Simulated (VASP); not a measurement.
Runs of VASP 6.6.1 on Sm. The structure is that of space group Im-3m (No. 229), or close to it. The cells are those of the table. This isn't the form of Sm at room conditions, which is rhombohedral.

```tsv
cell	k mesh	gap on the mesh (eV)	pressure (GPa)	moment (μB)
a = 4.013 Å, angles 109.5°, 1 atom	6 × 6 × 6	none	-1.9	6.53
a = 3.910 Å, angles 109.5°, 1 atom	8 × 8 × 8	none	-1.1	(a)
a = 3.958 Å, angles 109.5°, 1 atom	6 × 6 × 6	none	-1.7	6.52
a = 4.004 Å, angles 109.5°, 1 atom	6 × 6 × 6	none	(b)	6.53
```

Alike in all rows: task single point; level PBE+U; potentials or basis VASP PAW PBE potentials, release 64 (Sm); spin collinear, ferromagnetic start; Sm f U = 6.0 eV; cutoff (eV) 600; smearing gaussian 0.05 eV.

Estimate the missing entries.

(a) 6.45; (b) -1.8.

Caveats: the magnetic or orbital state may not be the lowest; spin-orbit coupling is left out, which moves the levels of the heavy elements.

A k mesh can miss the band edges, and the runs leave out spin-orbit coupling on Sm.

A gap of «none» marks levels without a gap at the run's occupations.

Cost: 4 timed runs behind this (PBE+U single point) took 34 to 70 s of wall time each, on one MPI rank of AMD EPYC (Zen 3) or Intel Xeon (Emerald Rapids). Launch command: `mpirun -np 1 vasp_std > vasp.out`. The hosts were shared with other jobs, which can slow a run.
